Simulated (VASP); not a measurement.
# Pd2Pt2S in VASP: notebook, part 2 of 2

VASP 6.6.1. The steps go on from the part before.

### 4 Single point, PBEsol

Input file INCAR:

```
PREC = Accurate ; ENCUT = 400
EDIFF = 1E-6 ; ISMEAR = -1
SIGMA = 0.05 ; LREAL = F
LASPH = T ; NELM = 120
ALGO = Normal ; ISIF = 2
LWAVE = F ; LCHARG = F
LDIPOL = T ; IDIPOL = 3
DIPOL = 0.5 0.5 0.492 ; GGA = PS
NBANDS = 31 ; GGA_COMPAT = F
NELMDL = -8
```

Input file KPOINTS:

```
regular mesh
0
Gamma
  7 7 1
```

Input file POSCAR:

```
Pd2Pt2S
1.0
    2.7668000000      0.0000000000      0.0000000000
   -1.3834000000      2.3961200000      0.0000000000
    0.0000000000      0.0000000000     23.8405550000
Pd Pt S
2 2 1
Direct
    0.0000000000      0.0000000000      0.2957145922
    0.6666673622      0.3333347245      0.4870008270
    0.3333336811      0.6666673622      0.3913577096
    0.0000010434      0.0000020867      0.5826439443
    0.0000010434      0.0000020867      0.7042854078
```

Potentials or basis: VASP PAW PBE potentials, release 64 (Pd, Pt, S).

Command:

```sh
$ cat potpaw_PBE.64/Pd/POTCAR potpaw_PBE.64/Pt/POTCAR potpaw_PBE.64/S/POTCAR > POTCAR
$ mpirun -np 1 vasp_std > vasp.out
```

OUTCAR:

```text
PREC = Accurate
   ENCUT = 400
   EDIFF = 1E-6
   ISMEAR = -1
   LREAL = F
   LASPH = T
   NELM = 120
   ISIF = 2
   GGA = PS
   NELMDL = -8

 ion  position               nearest neighbor table
   1  0.000  0.000  0.296-   3 2.78   3 2.78   3 2.78
   2  0.667  0.333  0.487-   4 2.78   4 2.78   3 2.78   3 2.78   4 2.78   3 2.78
   3  0.333  0.667  0.391-   2 2.78   1 2.78   1 2.78   2 2.78   1 2.78   2 2.78
   4  0.000  0.000  0.583-   2 2.78   2 2.78   2 2.78   5 2.90
   5  0.000  0.000  0.704-   4 2.90

  LATTYP: Found a hexagonal cell.
 ALAT       =     2.7668000000
 C/A-ratio  =     8.6166528119

  Lattice vectors:

 A1 = (   2.7668000000,   0.0000000000,   0.0000000000)
 A2 = (  -1.3834000000,   2.3961200000,   0.0000000000)
 A3 = (   0.0000000000,   0.0000000000,  23.8405550000)

Analysis of symmetry for initial positions (statically):
=====================================================================
 Subroutine PRICEL returns:
 Original cell was already a primitive cell.

 Routine SETGRP: Setting up the symmetry group for a
 hexagonal supercell.

[... 163 lines left out ...]
 fundamental gap:      0.0721826206
 Fermi energy:         1.7243725580

 k-point     1 :       0.0000    0.0000    0.0000
  band No.  band energies     occupation
      1     -12.8026      2.00000
      2      -6.8675      2.00000
      3      -6.1278      2.00000
      4      -4.2246      2.00000
      5      -3.6877      2.00000
      6      -2.8111      2.00000
[... 261 lines left out ...]
     30       9.3824      0.00000
     31       9.8009      0.00000

------------------------ aborting loop because EDIFF is reached ----------------------------------------

 vacuum level on the upper side and lower side of the slab       (xc-potential included)        -0.048        -0.453

  FORCE on cell =-STRESS in cart. coord.  units (eV):
  Direction    XX          YY          ZZ          XY          YZ          ZX
  --------------------------------------------------------------------------------------
  -------------------------------------------------------------------------------------
  Total       -6.0239131     -6.0239177     -5.2895955      0.0000000      0.0000000     -0.0000000
  in kB      -61.0641884    -61.0642349    -53.6204378      0.0000000      0.0000000     -0.0000000
  external PRESSURE =     -58.5829537 kB  Pullay stress =       0.0000000 kB

 VOLUME and BASIS-vectors are now :
 -----------------------------------------------------------------------------
  energy-cutoff  :      400.00
  volume of cell :      158.05
      direct lattice vectors                 reciprocal lattice vectors
     2.766800000  0.000000000  0.000000000     0.361428365  0.208670684  0.000000000
    -1.383400000  2.396120000  0.000000000     0.000000000  0.417341369  0.000000000
     0.000000000  0.000000000 23.840555000     0.000000000  0.000000000  0.041945332

 POSITION                                       TOTAL-FORCE (eV/Angst)
 -----------------------------------------------------------------------------------
      0.00000      0.00000      7.05000         0.000000     -0.000000      0.091609
      1.38340      0.79871     11.61037         0.000000     -0.000000     -0.066768
      0.00000      1.59741      9.33019         0.000000      0.000000      0.179800
      0.00000      0.00000     13.89055         0.000000      0.000000      1.131309
      0.00000      0.00000     16.79056        -0.000000     -0.000000     -1.335951
 -----------------------------------------------------------------------------------
    total drift:                               -0.000000     -0.004668     -0.000761

  FREE ENERGIE OF THE ION-ELECTRON SYSTEM (eV)
  ---------------------------------------------------
  free  energy   TOTEN  =       -28.3978085591 eV

  energy  without entropy=      -28.3069989067  energy(sigma->0) =      -28.35240373

 vacuum level on the upper side and lower side of the slab         7.234         6.819
```

OSZICAR:

```text
N       E                     dE             d eps       ncg     rms          rms(c)
DAV:   1     0.248444091564E+03    0.24844E+03   -0.18087E+04   496   0.104E+03
DAV:   2    -0.184580834289E+02   -0.26690E+03   -0.24774E+03   606   0.248E+02
DAV:   3    -0.302539348941E+02   -0.11796E+02   -0.11184E+02   588   0.506E+01
[... 29 lines left out ...]
DAV:  33    -0.283977804398E+02   -0.22399E-04   -0.31798E-06   388   0.636E-03    0.148E-02
DAV:  34    -0.283977939789E+02   -0.13539E-04   -0.17006E-06   370   0.631E-03    0.106E-02
DAV:  35    -0.283978013600E+02   -0.73811E-05   -0.22236E-06   332   0.621E-03    0.397E-03
DAV:  36    -0.283978077128E+02   -0.63528E-05   -0.17848E-06   341   0.403E-03    0.204E-03
DAV:  37    -0.283978085591E+02   -0.84625E-06   -0.15894E-07   353   0.146E-03
   1 F= -.28397809E+02 E0= -.28352404E+02  d E =-.908097E-01
```

stdout:

```text
POSCAR found type information on POSCAR PdPtS
 POSCAR found :  3 types and       5 ions
 scaLAPACK will be used
 -----------------------------------------------------------------------------
|                                                                             |
|                                                                             |
|     You enforced a specific xc type in the INCAR file but a different       |
|     I HOPE YOU KNOW WHAT YOU ARE DOING!                                     |
|                                                                             |
 -----------------------------------------------------------------------------

 LDA part: xc-table for (Slater+PW92), standard interpolation
 POSCAR, INCAR and KPOINTS ok, starting setup
 FFT: planning ... GRIDC
 FFT: planning ... GRID_SOFT
 FFT: planning ... GRID
 WAVECAR not read
 entering main loop
```

Run time: 76 s. Hardware: 1 thread of Intel Xeon Platinum 8488C (Sapphire Rapids), shared host; peak memory 0.23 GiB.

What came out:

| Quantity | Value |
| --- | --- |
| Free energy | -28.3978 eV |
| Largest force | 1.336 eV/Å |
| Band gap on the k mesh | zero (bands 23 and 24 overlap by 0.71 eV) |

Forces in eV/Å, atoms in the order of the input:
```
Pd   0.000  0.000  0.092
Pd   0.000  0.000 -0.067
Pt   0.000  0.000  0.180
Pt   0.000  0.000  1.131
S    0.000  0.000 -1.336
```

Caveat: the k points lie up to 0.37 Å⁻¹ apart, too coarse for converged energies and pressures of a metal; the PAW data sets were made with another functional, which shifts forces and pressure a little; spin-orbit coupling is left out, which moves the levels of the heavy elements.

### 5 Single point, PBEsol

Input file INCAR:

```
SYSTEM = Pd2Pt2S
PREC = Accurate
ENCUT = 400
EDIFF = 1E-6
ISMEAR = -1
SIGMA = 0.05
LREAL = .FALSE.
LASPH = .TRUE.
NELM = 120
ALGO = Normal
ISIF = 2
LWAVE = .FALSE.
LCHARG = .FALSE.
LDIPOL = .TRUE.
IDIPOL = 3
DIPOL = 0.5 0.5 0.488
GGA = PS
NBANDS = 31
GGA_COMPAT = .FALSE.
NELMDL = -8
```

Input file KPOINTS:

```
regular mesh
0
G
  7 7 1
  0 0 0
```

Input file POSCAR:

```
Pd2Pt2S
1.0
    2.7668000000      0.0000000000      0.0000000000
   -1.3834000000      2.3961200000      0.0000000000
    0.0000000000      0.0000000000     23.8405550000
Pd Pt S
2 2 1
Direct
    0.0000000000      0.0000000000      0.2894227924
    0.6666673622      0.3333347245      0.4807090271
    0.3333336811      0.6666673622      0.3850659097
    0.0000010434      0.0000020867      0.5763521445
    0.0000010434      0.0000020867      0.7105772076
```

Command:

```sh
$ cat potpaw_PBE.64/Pd/POTCAR potpaw_PBE.64/Pt/POTCAR potpaw_PBE.64/S/POTCAR > POTCAR
$ mpirun -np 1 vasp_std > vasp.out
```

It took 77 s on 1 thread of Intel Xeon Platinum 8488C (Sapphire Rapids), shared host; peak memory 0.23 GiB.

It converged, with:

* Free energy: -28.0758 eV
* Largest force: 0.829 eV/Å
* Band gap on the k mesh: zero (bands 23 and 24 overlap by 0.82 eV)

Forces on the atoms (eV/Å):
```
Pd   0.000  0.000  0.143
Pd   0.000  0.000 -0.097
Pt   0.000  0.000  0.132
Pt   0.000  0.000  0.650
S    0.000  0.000 -0.829
```

Levels at points of the mesh, in eV from the Fermi level:
```csv
k point,band 20,band 21,band 22,band 23,band 24,band 25,band 26,band 27
"(0.00, 0.00, 0.00)",-1.08,-1.08,-0.51,-0.51,-0.09,-0.09,0.37,1.42
```

Caveat: the k points lie up to 0.37 Å⁻¹ apart, too coarse for converged energies and pressures of a metal; the PAW data sets were made with another functional, which shifts forces and pressure a little; spin-orbit coupling is left out, which moves the levels of the heavy elements.

### 6 Single point, PBEsol

Input file INCAR:

```
SYSTEM = Pd2Pt2S
ALGO = Normal ; DIPOL = 0.5 0.5 0.483
EDIFF = 1E-6 ; ENCUT = 400
GGA = PS ; GGA_COMPAT = .False.
IDIPOL = 3 ; ISIF = 2
ISMEAR = -1 ; LASPH = .True.
LCHARG = .False. ; LDIPOL = .True.
LREAL = .False. ; LWAVE = .False.
NBANDS = 31 ; NELM = 120
NELMDL = -8 ; PREC = Accurate
SIGMA = 0.05
```

Input file KPOINTS:

```
k-points
0
Gamma
  7 7 1
  0 0 0
```

Input file POSCAR:

```
Pd2Pt2S
1.0
    2.7668000000      0.0000000000      0.0000000000
   -1.3834000000      2.3961200000      0.0000000000
    0.0000000000      0.0000000000     23.8405550000
Pd Pt S
2 2 1
Direct
    0.0000000000      0.0000000000      0.2810337259
    0.6666673622      0.3333347245      0.4723199607
    0.3333336811      0.6666673622      0.3766768433
    0.0000010434      0.0000020867      0.5679630780
    0.0000010434      0.0000020867      0.7189662741
```

Potentials or basis: VASP PAW PBE potentials, release 64 (Pd, Pt, S).

Command:

```sh
$ cat potpaw_PBE.64/Pd/POTCAR potpaw_PBE.64/Pt/POTCAR potpaw_PBE.64/S/POTCAR > POTCAR
$ mpirun -np 1 vasp_std > vasp.out
```

OUTCAR:

```text
SYSTEM = Pd2Pt2S
   EDIFF = 1E-6
   ENCUT = 400
   GGA = PS
   ISIF = 2
   ISMEAR = -1
   LASPH = .True.
   LREAL = .False.
   NELM = 120
   NELMDL = -8
   PREC = Accurate

 ion  position               nearest neighbor table
   1  0.000  0.000  0.281-   3 2.78   3 2.78   3 2.78
   2  0.667  0.333  0.472-   4 2.78   4 2.78   3 2.78   3 2.78   4 2.78   3 2.78
   3  0.333  0.667  0.377-   2 2.78   1 2.78   1 2.78   2 2.78   1 2.78   2 2.78
   4  0.000  0.000  0.568-   2 2.78   2 2.78   2 2.78
   5  0.000  0.000  0.719-

  LATTYP: Found a hexagonal cell.
 ALAT       =     2.7668000000
 C/A-ratio  =     8.6166528119

  Lattice vectors:

 A1 = (   2.7668000000,   0.0000000000,   0.0000000000)
 A2 = (  -1.3834000000,   2.3961200000,   0.0000000000)
 A3 = (   0.0000000000,   0.0000000000,  23.8405550000)

Analysis of symmetry for initial positions (statically):
=====================================================================
 Subroutine PRICEL returns:
 Original cell was already a primitive cell.

 Routine SETGRP: Setting up the symmetry group for a
[... 165 lines left out ...]
 fundamental gap:      0.0123206973
 Fermi energy:         1.5149433511

 k-point     1 :       0.0000    0.0000    0.0000
  band No.  band energies     occupation
      1     -12.7808      2.00000
      2      -7.0530      2.00000
      3      -6.1429      2.00000
      4      -4.3598      2.00000
      5      -3.8805      2.00000
      6      -2.1017      2.00000
[... 261 lines left out ...]
     30       9.0508      0.00000
     31       9.6857      0.00000

------------------------ aborting loop because EDIFF is reached ----------------------------------------

 vacuum level on the upper side and lower side of the slab       (xc-potential included)         0.299        -0.623

  FORCE on cell =-STRESS in cart. coord.  units (eV):
  Direction    XX          YY          ZZ          XY          YZ          ZX
  --------------------------------------------------------------------------------------
  -------------------------------------------------------------------------------------
  Total       -7.2654089     -7.2654144     -3.0135122      0.0000000      0.0000000      0.0000000
  in kB      -73.6491858    -73.6492419    -30.5478639      0.0000000      0.0000000      0.0000000
  external PRESSURE =     -59.2820972 kB  Pullay stress =       0.0000000 kB

 VOLUME and BASIS-vectors are now :
 -----------------------------------------------------------------------------
  energy-cutoff  :      400.00
  volume of cell :      158.05
      direct lattice vectors                 reciprocal lattice vectors
     2.766800000  0.000000000  0.000000000     0.361428365  0.208670684  0.000000000
    -1.383400000  2.396120000  0.000000000     0.000000000  0.417341369  0.000000000
     0.000000000  0.000000000 23.840555000     0.000000000  0.000000000  0.041945332

 POSITION                                       TOTAL-FORCE (eV/Angst)
 -----------------------------------------------------------------------------------
      0.00000      0.00000      6.70000         0.000000      0.000000      0.184987
      1.38340      0.79871     11.26037        -0.000000      0.000000     -0.099928
      0.00000      1.59741      8.98018         0.000000      0.000000      0.089652
      0.00000      0.00000     13.54055         0.000000      0.000000      0.227647
      0.00000      0.00000     17.14056        -0.000000      0.000000     -0.402359
 -----------------------------------------------------------------------------------
    total drift:                               -0.000000     -0.004705      0.000327

  FREE ENERGIE OF THE ION-ELECTRON SYSTEM (eV)
  ---------------------------------------------------
  free  energy   TOTEN  =       -27.8388807552 eV

  energy  without entropy=      -27.7451026554  energy(sigma->0) =      -27.79199171

 vacuum level on the upper side and lower side of the slab         7.741         6.781
```

OSZICAR:

```text
N       E                     dE             d eps       ncg     rms          rms(c)
DAV:   1     0.246547051953E+03    0.24655E+03   -0.18051E+04   496   0.104E+03
DAV:   2    -0.174730591258E+02   -0.26402E+03   -0.24598E+03   590   0.247E+02
DAV:   3    -0.297577260339E+02   -0.12285E+02   -0.11624E+02   581   0.506E+01
[... 31 lines left out ...]
DAV:  35    -0.278388760986E+02   -0.37359E-05   -0.33308E-07   347   0.339E-03    0.226E-03
DAV:  36    -0.278388781714E+02   -0.20728E-05   -0.39756E-07   332   0.297E-03    0.321E-03
DAV:  37    -0.278388793887E+02   -0.12173E-05   -0.16020E-07   325   0.159E-03    0.171E-03
DAV:  38    -0.278388804942E+02   -0.11055E-05   -0.64217E-08   311   0.953E-04    0.943E-04
DAV:  39    -0.278388807552E+02   -0.26105E-06   -0.53103E-08   332   0.871E-04
   1 F= -.27838881E+02 E0= -.27791992E+02  d E =-.937781E-01
```

It took 83 s on 1 thread of Intel Xeon Platinum 8488C (Sapphire Rapids), shared host; peak memory 0.23 GiB.

What came out:

```
Free energy            : -27.8389 eV
Largest force          : 0.402 eV/Å
Band gap on the k mesh : zero (bands 23 and 24 overlap by 0.90 eV)
```

Forces on the atoms (eV/Å):
```
Pd   0.000  0.000  0.185
Pd   0.000  0.000 -0.100
Pt   0.000  0.000  0.090
Pt   0.000  0.000  0.228
S    0.000  0.000 -0.402
```

Levels at points of the mesh, in eV from the Fermi level:
```csv
k point,band 19,band 20,band 21,band 22,band 23,band 24,band 25,band 26,band 27,band 28
"(0.00, 0.00, 0.00)",-1.34,-1.06,-1.06,-0.46,-0.46,-0.06,-0.06,0.23,1.16,3.70
```

Caveat: the k points lie up to 0.37 Å⁻¹ apart, too coarse for converged energies and pressures of a metal; the PAW data sets were made with another functional, which shifts forces and pressure a little; spin-orbit coupling is left out, which moves the levels of the heavy elements.

### 7 Summary

| cell | gap on the mesh (eV) | largest force (eV/Å) |
| --- | --- | --- |
| as given, atomic positions A | none | 0.70 |
| as given, atomic positions B | none | 1.67 |
| as given, atomic positions C | none | 1.34 |
| as given, atomic positions D | none | 0.83 |
| as given, atomic positions E | none | 0.40 |

Alike in all rows: task single point; level PBEsol; potentials or basis VASP PAW PBE potentials, release 64 (Pd, Pt, S); no spin polarisation; k mesh 7 × 7 × 1; cutoff (eV) 400; smearing fermi-dirac 0.05 eV.

Caveats: all runs use coarse meshes; the PAW data sets were made with another functional, which shifts forces and pressure a little; spin-orbit coupling is left out, which moves the levels of the heavy elements.

Total energies depend on the potentials used, so only differences within one code and one set of settings carry meaning.

The gap in the log of VASP goes by the Fermi energy; the results here count the filled bands.